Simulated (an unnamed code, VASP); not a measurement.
# BaCa2P2 in VASP and in the unnamed code

```
Ba Ca P
1.0
     4.76972    0.00000    0.00000
    -2.38486    4.13070    0.00000
     0.00000    0.00000    7.86376
Ba Ca P
1 2 2
Cartesian
  0.0000 0.0000 0.0000
  0.0000 2.7538 2.8476
  2.3849 1.3769 5.0161
  0.0000 2.7538 5.8311
  2.3849 1.3769 2.0327
```

Alike in both runs: functional PBE; k mesh 6 × 6 × 4; occupations gaussian, width 0.02 eV; no spin polarisation.

The unnamed code relaxed the structure, and its values are those at the end. VASP's run is a single point on that final structure, the one shown.

|  | VASP | unnamed code |
| --- | --- | --- |
| version | VASP 6.6.1 | unnamed code |
| potentials or method | VASP PAW PBE potentials, release 64 (Ba_sv, Ca_sv, P) | scalar-relativistic, plane waves, PAW |
| plane-wave cutoff (eV) | 520 | 420 |
| valence electrons in the cell | 40 | 40 |

The unnamed code gave:

| Item | Value |
| --- | --- |
| gap on the k mesh at the Fermi level (eV) | 1.51 |
| least direct gap on the mesh (eV) | 1.51 |
| pressure (GPa) | 0.0 |
| rms of the force components (eV/Å) | 0.003 |

Q: What did VASP give for the same quantities?

A: gap on the k mesh at the Fermi level (eV): 1.48; least direct gap on the mesh (eV): 1.48; pressure (GPa): 0.2; rms of the force components (eV/Å): 0.008.

The functional is the same, so the differences come from potentials, cutoffs and numerics.

Spin-orbit coupling is off throughout.

Cost of the runs:

|  | VASP | unnamed code |
| --- | --- | --- |
| wall time | not given | 35 s |
| run on | 1 core | 1 thread |
| processor | Intel Xeon 6975P-C (Granite Rapids) | Arm Neoverse V1 |
| launch command | `mpirun -np 1 vasp_std > vasp.out` | `dft run input.yaml --threads 1 --pin off --max-ram 2560MiB --backend cpu --events-out ev --progress --plain --runs-dir out` |

Each run was timed once on a shared host, so it is rough. The unnamed code's time covers its whole relaxation, of 5 steps. The unnamed code was a development build. These times show the scale of the cost.
